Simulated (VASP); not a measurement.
Input of a VASP 6.6.1 run:

File INCAR:

```
PREC     = Accurate       # precision mode
ENCUT    = 520            # plane-wave cutoff, eV
EDIFF    = 1E-7           # SCF threshold, eV
ISMEAR   = -1             # smearing method
SIGMA    = 0.05           # smearing width, eV
LREAL    = False          # projectors in reciprocal space
LASPH    = True           # aspherical terms in the spheres
NELM     = 100            # most SCF steps
ALGO     = Normal         # electronic algorithm
ISIF     = 2              # what is computed and relaxed
LWAVE    = False          # write WAVECAR
LCHARG   = False          # write CHGCAR
GGA      = PS             # functional
IVDW     = 13             # dispersion correction
NBANDS   = 21             # bands
```

Contents of KPOINTS:

```
regular mesh
0
Gamma
  9 9 9
```

The input POSCAR:

```
Sn
1.0
   -2.8952689062      2.8952689062      1.5627133000
    2.8952689062     -2.8952689062      1.5627133000
    2.8952689062      2.8952689062     -1.5627133000
Sn
2
Direct
    0.0000000000      0.0000000000      0.0000000000
    0.7500000000      0.2500000000      0.5000000000
```

Potentials or basis: VASP PAW PBE potentials, release 64 (Sn_d).

The run is started by

```sh
$ cat potpaw_PBE.64/Sn_d/POTCAR > POTCAR
$ mpirun -np 1 vasp_std > vasp.out
```

Question: What does it give for the pressure?

Answer: -0.1 GPa.

Question: What does it give for the band gap on the k mesh?

Answer: Zero (bands 14 and 15 overlap by 4.17 eV).

Question: Predict the dispersion energy per atom.

Answer: -0.254 eV.

Caveat: the PAW data sets were made with another functional, which shifts forces and pressure a little; spin-orbit coupling is left out, which moves the levels of the heavy elements.

Cost: the PBEsol+D4 single point behind this (2 atoms in its input) took 36 s on one MPI rank of Intel Xeon 6975P-C (Granite Rapids). The host was shared with other jobs.
